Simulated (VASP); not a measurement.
Si2Ni, 3 atoms in the cell. The structure is cubic, space group Fm-3m (No. 225). Conventional cell: a = 5.351 Å, b = 5.351 Å, c = 5.351 Å, α = 90.00°, β = 90.00°, γ = 90.00°. Si (site symmetry -43m) has 4 Ni at 2.32 Å and 6 Si at 2.68 Å within 3.1 Å. Ni (site symmetry m-3m) has 8 Si at 2.32 Å within 3.1 Å. 

| Quantity | Value |
| --- | --- |
| Program | VASP 6.6.1 |
| Task | single point |
| Functional | LDA |
| Potentials or basis | VASP PAW LDA potentials, release 64 (Si, Ni) |
| Cutoff | 600 eV |
| k mesh | 14 × 14 × 14 |
| Occupations | gaussian, width 0.1 eV |
| Spin | no spin polarisation |
| Dipole correction | no |
| Further INCAR settings | ALGO = Normal; EDIFF = 1e-06; NBANDS = 16 |

Potentials or basis: VASP PAW LDA potentials, release 64 (Si, Ni).

Run with:

```sh
$ cat potpaw_LDA.64/Si/POTCAR potpaw_LDA.64/Ni/POTCAR > POTCAR
$ mpirun -np 1 vasp_std > vasp.out
```

Hardware: 1 thread of Intel(R) Xeon(R) Processor (Emerald Rapids) (shared host).

Question: How long does it take, and how much memory?

Answer: It took 60 s on 1 thread of Intel(R) Xeon(R) Processor (Emerald Rapids), on a shared host, peak memory 0.2 GiB. Counts: scf iterations 14, k points 104.
